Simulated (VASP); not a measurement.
# AlAs (gw) (Imm2) in VASP: further runs

The runs below take AlAs (gw) through single point, with PBEsol.

Everything below comes from runs of VASP 6.6.1. Logs are shortened: lines on timing, memory, paths and dates and some standing lists are left out, and cuts for length are marked.

## 1. The cell of the first run

The structure is orthorhombic, space group Imm2 (No. 44). Conventional cell: a = 3.972 Å, b = 4.013 Å, c = 5.702 Å, α = 90.00°, β = 90.00°, γ = 90.00°. Al (site symmetry mm2) has 4 As at 2.45 to 2.46 Å within 3.2 Å. As (site symmetry mm2) has 4 Al at 2.45 to 2.46 Å within 3.2 Å.

## 2. Single point, PBEsol

INCAR

```
ALGO = Normal ; EDIFF = 1E-6
ENCUT = 500 ; GGA = PS
GGA_COMPAT = False ; ISIF = 2
ISMEAR = 0 ; LASPH = True
LCHARG = False ; LREAL = False
LWAVE = False ; NBANDS = 11
NELM = 120 ; PREC = Accurate
SIGMA = 0.01
```

KPOINTS

```
k-points
0
Gamma
  4 4 4
```

POSCAR

```
AlAs
1.0
   -0.0145656827      2.8233923818      2.8509932873
    2.8233923818     -0.0145656827      2.8509932873
    2.8088266992      2.8088266992      0.0000000000
Al As
1 1
Direct
   -0.0007879930     -0.0007879930      0.0007879930
    0.2507879930      0.2507879930      0.2492120070
```

Potentials or basis: VASP PAW PBE potentials, release 64 (Al, As).

On the command line:

```bash
cat potpaw_PBE.64/Al/POTCAR potpaw_PBE.64/As/POTCAR > POTCAR
mpirun -np 1 vasp_std > vasp.out
```

OUTCAR:

```text
EDIFF = 1E-6
   ENCUT = 500
   GGA = PS
   ISIF = 2
   ISMEAR = 0
   LASPH = True
   LREAL = False
   NELM = 120
   PREC = Accurate

 ion  position               nearest neighbor table
   1  0.999  0.999  0.001-   2 2.45   2 2.45   2 2.46   2 2.46
   2  0.251  0.251  0.249-   1 2.45   1 2.45   1 2.46   1 2.46

  LATTYP: Found a body centered orthorhombic cell.
 ALAT       =     3.9722808124
 B/A-ratio  =     1.0103713644
 C/A-ratio  =     1.4354439789

  Lattice vectors:

 A1 = (   0.0145656827,  -2.8233923818,  -2.8509932873)
 A2 = (  -0.0145656826,   2.8233923819,  -2.8509932873)
 A3 = (   2.8233923818,  -0.0145656827,   2.8509932873)

Analysis of symmetry for initial positions (statically):
=====================================================================
 Subroutine PRICEL returns:
 Original cell was already a primitive cell.

 Routine SETGRP: Setting up the symmetry group for a
 body centered orthorhombic supercell.

 Subroutine GETGRP returns: Found  4 space group operations
 (whereof  4 operations were pure point group operations)
 out of a pool of  8 trial point group operations.

The static configuration has the point symmetry C_2v.

Analysis of symmetry for dynamics (positions and initial velocities):
=====================================================================
 Subroutine PRICEL returns:
 Original cell was already a primitive cell.

 Routine SETGRP: Setting up the symmetry group for a
 body centered orthorhombic supercell.

 Subroutine GETGRP returns: Found  4 space group operations
 (whereof  4 operations were pure point group operations)
 out of a pool of  8 trial point group operations.

The dynamic configuration has the point symmetry C_2v.

 Subroutine INISYM returns: Found  4 space group operations
 (whereof  4 operations are pure point group operations),
 and found     1 'primitive' translations

----------------------------------------------------------------------------------------

                                     Primitive cell

  volume of cell :      45.4524

  direct lattice vectors                    reciprocal lattice vectors
    -0.014565683  2.823392382  2.850993287    -0.176183012  0.176183012  0.175377474
     2.823392382 -0.014565683  2.850993287     0.176183012 -0.176183012  0.175377474
     2.808826699  2.808826699  0.000000000     0.178010270  0.178010270 -0.175377474

  length of vectors
     4.012470489  4.012470489  3.972280812     0.304693560  0.304693560  0.306810317

  position of ions in fractional coordinates (direct lattice)
     0.999212007  0.999212007  0.000787993
     0.250787993  0.250787993  0.249212007

  ion indices of the primitive-cell ions
   primitive index   ion index
                 1           1
                 2           2

----------------------------------------------------------------------------------------

 KPOINTS: k-points

Automatic generation of k-mesh.
 Grid dimensions read from file:
 generate k-points for:    4    4    4

 Generating k-lattice:

  Cartesian coordinates                     Fractional coordinates (reciprocal lattice)
    -0.044045753  0.044045753  0.043844368     0.250000000  0.000000000  0.000000000
     0.044045753 -0.044045753  0.043844368     0.000000000  0.250000000  0.000000000
     0.044502568  0.044502568 -0.043844368     0.000000000  0.000000000  0.250000000

  Length of vectors
     0.076173390  0.076173390  0.076702579

  Shift w.r.t. Gamma in fractional coordinates (k-lattice)
     0.000000000  0.000000000  0.000000000

 Subroutine IBZKPT returns following result:
 ===========================================

 Found     18 irreducible k-points:

 Following reciprocal coordinates:
            Coordinates               Weight
  0.000000  0.000000  0.000000      1.000000
  0.250000  0.000000  0.000000      4.000000
  0.500000  0.000000  0.000000      2.000000
  0.250000  0.250000  0.000000      2.000000
  0.500000  0.250000  0.000000      4.000000
 -0.250000  0.250000  0.000000      2.000000
[... 10 lines left out ...]
  0.250000  0.250000  0.500000      2.000000
 -0.250000  0.250000  0.500000      2.000000
   k-points           NKPTS =     18   k-points in BZ     NKDIM =     18   number of bands    NBANDS=     11
   number of dos      NEDOS =    301   number of ions     NIONS =      2
   total plane-waves  NPLWV =  27000
   dimension x,y,z NGX =    30 NGY =   30 NGZ =   30
   dimension x,y,z NGXF=    60 NGYF=   60 NGZF=   60
   ions per type =               1   1
   NGX,Y,Z   is equivalent  to a cutoff of  12.43, 12.43, 12.56 a.u.
   NGXF,Y,Z  is equivalent  to a cutoff of  24.86, 24.86, 25.11 a.u.
 SYSTEM =  unknown system
   PREC   = accura    normal or accurate (medium, high low for compatibility)
   ISTART =      0    job   : 0-new  1-cont  2-samecut
   ICHARG =      2    charge: 1-file 2-atom 10-const
   ISPIN  =      1    spin polarized calculation?
   LNONCOLLINEAR =      F non collinear calculations
   LSORBIT =      F    spin-orbit coupling
   LASPH  =      T    aspherical Exc in radial PAW
   ENCUT  =  500.0 eV  36.75 Ry    6.06 a.u.   7.32  7.32  7.24*2*pi/ulx,y,z
   NELM   =    120;   NELMIN=  2; NELMDL= -5     # of ELM steps
   EDIFF  = 0.1E-05   stopping-criterion for ELM
   LREAL  =      F    real-space projection
   EDIFFG = 0.1E-04   stopping-criterion for IOM
   NSW    =      0    number of steps for IOM
   IBRION =     -1    ionic relax: 0-MD 1-quasi-New 2-CG
   NFREE  =      0    steps in history (QN), initial steepest desc. (CG)
   ISIF   =      2    stress and relaxation
   ISYM   =      2    0-nonsym 1-usesym 2-fastsym
   POTIM  = 0.5000    time-step for ionic-motion
   TEBEG  =    0.0;   TEEND  =   0.0 temperature during run
   PSTRESS=    0.0 pullay stress
   NELECT =       8.0000    total number of electrons
   NUPDOWN=      -1.0000    fix difference up-down
   EMIN   =  10.00;   EMAX   =-10.00  energy-range for DOS
   EFERMI =   0.00;   METHOD = LEGACY
   ISMEAR =     0;   SIGMA  =   0.01  broadening in eV -4-tet -1-fermi 0-gaus
   EFERMI_NEDOS =   21; number of points for ismear=-14 and -15
   IALGO  =     38    algorithm
   IMIX   =      4    mixing-type and parameters
     AMIX     =   0.40;   BMIX     =  1.00
     AMIX_MAG =   1.60;   BMIX_MAG =  1.00
  volume/ion in A,a.u.               =      22.73       153.36
  Fermi-wavevector in a.u.,A,eV,Ry     =   0.917457  1.733743 11.452400  0.841728
  Thomas-Fermi vector in A             =   2.042428
   LORBIT       =      0    0 simple, 1 ext, 2 COOP (PROOUT), +10 PAW based schemes
   GGA     = PS    functional components
   LHFCALC =     F    Hartree Fock is set to
   AEXX    =    0.0000 exact exchange contribution
   IVDW    =     0    specifies the selected vdW correction
   LEPSILON=     F    determine dielectric tensor
   LRPA    =     F    only Hartree local field effects (RPA)
 non-spin polarized calculation
 Gauss-broadening in eV      SIGMA  =   0.01
  energy-cutoff  :      500.00
  volume of cell :       45.45
 maximum number of plane-waves:      1171
 NGX is ok and might be reduce to    30
   NGX = 15   NGY = 15   NGZ = 15

 number of electron       8.0000000 magnetization

 Free energy of the ion-electron system (eV)
  ---------------------------------------------------
  ext. energy  EPLUGINS =         0.00000000
  ---------------------------------------------------
  free energy    TOTEN  =        -9.94180919 eV

  energy without entropy =       -9.94180919  energy(sigma->0) =       -9.94180919

 E-fermi :   3.9496     XC(G=0):  -9.1700

 val. band max:        3.8876275869   @ k =   0.0000   0.0000   0.0000
 cond. band min:       5.1007855077   @ k =   0.5000  -0.0000   0.5000
 fundamental gap:      1.2131579208
 Fermi energy:         3.9496148915

 k-point     1 :       0.0000    0.0000    0.0000
  band No.  band energies     occupation
      1      -8.0507      2.00000
      2       3.7922      2.00000
      3       3.7962      2.00000
      4       3.8876      2.00000
      5       5.7717      0.00000
      6       7.9899      0.00000
      7       8.0677      0.00000
      8       8.1081      0.00000
      9      12.4988      0.00000
     10      12.6924      0.00000
     11      12.8742      0.00000

 k-point     2 :       0.2500    0.0000    0.0000
  band No.  band energies     occupation
      1      -7.4760      2.00000
      2       0.3808      2.00000
      3       3.3111      2.00000
      4       3.4182      2.00000
      5       6.3866      0.00000
      6       8.6464      0.00000
      7       8.7329      0.00000
      8      10.1536      0.00000
      9      11.9948      0.00000
     10      12.1172      0.00000
     11      13.0472      0.00000

 k-point     3 :       0.5000    0.0000    0.0000
  band No.  band energies     occupation
      1      -6.6356      2.00000
      2      -1.8018      2.00000
      3       2.9633      2.00000
      4       3.0798      2.00000
      5       5.9157      0.00000
      6       8.3975      0.00000
      7       8.5108      0.00000
      8      11.4040      0.00000
      9      14.8365      0.00000
     10      15.2482      0.00000
     11      15.2962      0.00000

 k-point     4 :       0.2500    0.2500    0.0000
  band No.  band energies     occupation
      1      -7.2790      2.00000
      2       0.5580      2.00000
      3       2.4442      2.00000
      4       2.5600      2.00000
      5       6.3302      0.00000
      6       7.5055      0.00000
      7      10.5746      0.00000
      8      10.6279      0.00000
      9      11.0975      0.00000
     10      13.9535      0.00000
     11      15.8612      0.00000
[... 155 lines left out ...]
 k-point    16 :       0.5000   -0.0000    0.5000
  band No.  band energies     occupation
      1      -6.0567      2.00000
      2      -1.6097      2.00000
      3       1.6111      2.00000
      4       1.6112      2.00000
      5       5.1008      0.00000
      6       5.9867      0.00000
      7      13.9665      0.00000
      8      14.1407      0.00000
      9      15.4964      0.00000
     10      16.2611      0.00000
     11      16.4137      0.00000

 k-point    17 :       0.2500    0.2500    0.5000
  band No.  band energies     occupation
      1      -6.6836      2.00000
      2      -0.7564      2.00000
      3       0.8936      2.00000
      4       2.9206      2.00000
      5       7.1256      0.00000
      6       9.3975      0.00000
      7       9.6399      0.00000
      8       9.9997      0.00000
      9      11.3374      0.00000
     10      14.2149      0.00000
     11      16.1337      0.00000

 k-point    18 :      -0.2500    0.2500    0.5000
  band No.  band energies     occupation
      1      -6.0253      2.00000
      2      -1.2678      2.00000
      3       0.6060      2.00000
      4       0.9566      2.00000
      5       7.9737      0.00000
      6       9.3451      0.00000
      7       9.3453      0.00000
      8       9.6953      0.00000
      9      14.4416      0.00000
     10      16.1864      0.00000
     11      16.4263      0.00000

------------------------ aborting loop because EDIFF is reached ----------------------------------------

  FORCE on cell =-STRESS in cart. coord.  units (eV):
  Direction    XX          YY          ZZ          XY          YZ          ZX
  --------------------------------------------------------------------------------------
  -------------------------------------------------------------------------------------
  Total        0.3200596      0.3200596      0.1644608      0.1542615     -0.0000000     -0.0000000
  in kB       11.2819545     11.2819545      5.7971683      5.4376467     -0.0000000     -0.0000000
  external PRESSURE =       9.4536925 kB  Pullay stress =       0.0000000 kB

 VOLUME and BASIS-vectors are now :
 -----------------------------------------------------------------------------
  energy-cutoff  :      500.00
  volume of cell :       45.45
      direct lattice vectors                 reciprocal lattice vectors
    -0.014565683  2.823392382  2.850993287    -0.176183012  0.176183012  0.175377474
     2.823392382 -0.014565683  2.850993287     0.176183012 -0.176183012  0.175377474
     2.808826699  2.808826699  0.000000000     0.178010270  0.178010270 -0.175377474

 POSITION                                       TOTAL-FORCE (eV/Angst)
 -----------------------------------------------------------------------------------
      2.80883      2.80883      5.69749        -0.000000     -0.000000      0.003487
      1.40441      1.40441      1.42999         0.000000      0.000000     -0.003487
 -----------------------------------------------------------------------------------
    total drift:                               -0.000000     -0.000000     -0.000000

  FREE ENERGIE OF THE ION-ELECTRON SYSTEM (eV)
  ---------------------------------------------------
  free  energy   TOTEN  =        -9.9418091895 eV

  energy  without entropy=       -9.9418091895  energy(sigma->0) =       -9.94180919
```

Run time: 9 s. Hardware: 1 thread of Intel Xeon Platinum 8259CL at 2.50GHz (Skylake/Cascade Lake), shared host; peak memory 0.16 GiB.

Results:

```yaml
Free_energy: -9.9418 eV
Pressure: 0.9 GPa
Largest_force: 0.003 eV/Å
Band_gap_on_the_k_mesh: 1.21 eV, indirect (least direct gap 1.88 eV)
```

Forces in eV/Å, atoms in the order of the input:
```
Al   0.000  0.000  0.003
As   0.000  0.000 -0.003
```

Caveat: the k points lie up to 0.48 Å⁻¹ apart; the PAW data sets were made with another functional, which shifts forces and pressure a little. A hybrid or GW would open this gap; PBEsol tends to underestimate it.

## 3. Single point, PBEsol

INCAR

```
SYSTEM = AlAs
ALGO     = Normal         ! electronic algorithm
EDIFF    = 1E-6           ! SCF threshold, eV
ENCUT    = 500            ! plane-wave cutoff, eV
GGA      = PS             ! functional
GGA_COMPAT= .False.      
ISIF     = 2              ! what is computed and relaxed
ISMEAR   = 0              ! smearing method
LASPH    = .True.         ! aspherical terms in the spheres
LCHARG   = .False.        ! write CHGCAR
LREAL    = .False.        ! projectors in reciprocal space
LWAVE    = .False.        ! write WAVECAR
NBANDS   = 11             ! bands
NELM     = 120            ! most SCF steps
PREC     = Accurate       ! precision mode
SIGMA    = 0.01           ! smearing width, eV
```

KPOINTS

```
k-points
0
Gamma
  4 4 4
  0 0 0
```

POSCAR is that of step 2.

Potentials or basis: VASP PAW PBE potentials, release 64 (Al, As).

On the command line:

```bash
cat potpaw_PBE.64/Al/POTCAR potpaw_PBE.64/As/POTCAR > POTCAR
mpirun -np 1 vasp_std > vasp.out
```

It took 9 s on 1 thread of Intel Xeon Platinum 8259CL at 2.50GHz (Skylake/Cascade Lake), shared host; peak memory 0.16 GiB.

It converged, with:

```
Free energy            : -9.9418 eV
Pressure               : 0.9 GPa
Largest force          : 0.003 eV/Å
Band gap on the k mesh : 1.21 eV, indirect (least direct gap 1.88 eV)
```

Forces on the atoms (eV/Å):
```
Al   0.000  0.000  0.003
As   0.000  0.000 -0.003
```

Stress tensor (GPa, compression positive):
```
1.13 0.54 0.00
0.54 1.13 0.00
0.00 0.00 0.58
```

Levels at points of the mesh, in eV from the valence-band top:
| k point | band 1 | band 2 | band 3 | band 4 | band 5 | band 6 | band 7 | band 8 | band 9 |
| --- | --- | --- | --- | --- | --- | --- | --- | --- | --- |
| (0.00, 0.00, 0.00) | -11.94 | -0.10 | -0.09 | 0.00 | 1.88 | 4.10 | 4.18 | 4.22 | 8.61 |
| (0.50, 0.00, 0.00) | -10.52 | -5.69 | -0.92 | -0.81 | 2.03 | 4.51 | 4.62 | 7.52 | 10.95 |
| (0.50, 0.50, 0.00) | -9.98 | -5.56 | -2.27 | -2.15 | 1.25 | 2.20 | 10.18 | 10.21 | 11.53 |
| (0.00, 0.00, 0.50) | -10.49 | -5.66 | -0.94 | -0.89 | 1.94 | 4.49 | 4.53 | 7.46 | 10.95 |
| (0.50, 0.00, 0.50) | -9.94 | -5.50 | -2.28 | -2.28 | 1.21 | 2.10 | 10.08 | 10.25 | 11.61 |

Caveat: the k points lie up to 0.48 Å⁻¹ apart; the PAW data sets were made with another functional, which shifts forces and pressure a little.
